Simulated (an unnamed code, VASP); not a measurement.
# Two plane-wave programs on WS2

File INCAR:

```
  ALGO = Normal
  EDIFF = 1E-6
  ENCUT = 500
  GGA = PE
  GGA_COMPAT = False
  ISIF = 2
  ISMEAR = 0
  LASPH = True
  LCHARG = False
  LREAL = False
  LWAVE = False
  NBANDS = 20
  NELM = 120
  PREC = Accurate
  SIGMA = 0.1
```

File KPOINTS:

```
k-points
0
Gamma
  4 4 4
```

POSCAR

```
WS2
1.0
    3.8016080800      0.0000000000      0.0000000000
    0.0000000000      3.8016080800      0.0000000000
    0.0000000000      0.0000000000      5.3762857100
W S
1 2
Direct
    0.0000000000      0.0000000000      0.0000000000
    0.5000000000      0.0000000000      0.2500000000
    0.0000000000      0.5000000000      0.7500000000
```

Input for the unnamed code:

```yaml
crystal:
  lattice:
    - [3.80160808, 0.0, 0.0]
    - [0.0, 3.80160808, 0.0]
    - [0.0, 0.0, 5.37628571]
  atoms:
    - { symbol: W, position: [0.0, 0.0, 0.0] }
    - { symbol: S, position: [0.5, 0.0, 0.25] }
    - { symbol: S, position: [0.0, 0.5, 0.75] }
basis:
  ecutwfc: 420
kpoints:
  mp_grid: { grid: [4, 4, 4] }
hamiltonian:
  xc: pbe
scf:
  occupations: { method: gaussian, width: 0.1 }
  lower_state_search: "off"
output:
  forces: true
  stress: true
  eigenvalues: true
```

Change from the starting cell: ordered vacancies on the cation sites of zinc blende (P-4m2, No. 115).

Alike in both runs: task single point; functional PBE; k mesh 4 × 4 × 4; occupations gaussian, width 0.1 eV; no spin polarisation.

```csv
,VASP,unnamed code
version,VASP 6.6.1,unnamed code
potentials or method,"VASP PAW PBE potentials, release 64 (W_sv, S)","scalar-relativistic, plane waves, PAW"
plane-wave cutoff (eV),500,420
valence electrons in the cell,26,26
```

```tsv
	VASP	unnamed code	unnamed code less VASP
gap on the k mesh at the Fermi level (eV)	none	none	-
pressure (GPa)	-5.6	-5.6	0.00
traceless stress, the component that is largest in VASP (GPa)	0.86	0.82	-0.035
rms of the force components (eV/Å)	0.487	0.496	+0.0082
```

Atom by atom the forces differ by 0.008 eV/Å (rms over components). A gap of «none» marks a metal or a gap that the smearing closes.

The k mesh is coarse, so the values compare programs but aren't converged. Spin-orbit coupling is off throughout.

Cost of the runs:

|  | unnamed code | VASP |
| --- | --- | --- |
| wall time | 2.5 s | not given |
| run on | 1 thread | 1 core |
| processor | Arm Neoverse V2 | Intel Xeon 8259CL |
| launch command | `dft run input.yaml --threads 1 --pin off --max-ram 2048MiB --backend cpu --events-out ev --progress --plain --runs-dir out` | `mpirun -np 1 vasp_std > vasp.out` |

Each run was timed once on a host shared with other jobs, which can slow it. A run may also have computed things that aren't shown. The unnamed code was a development build.
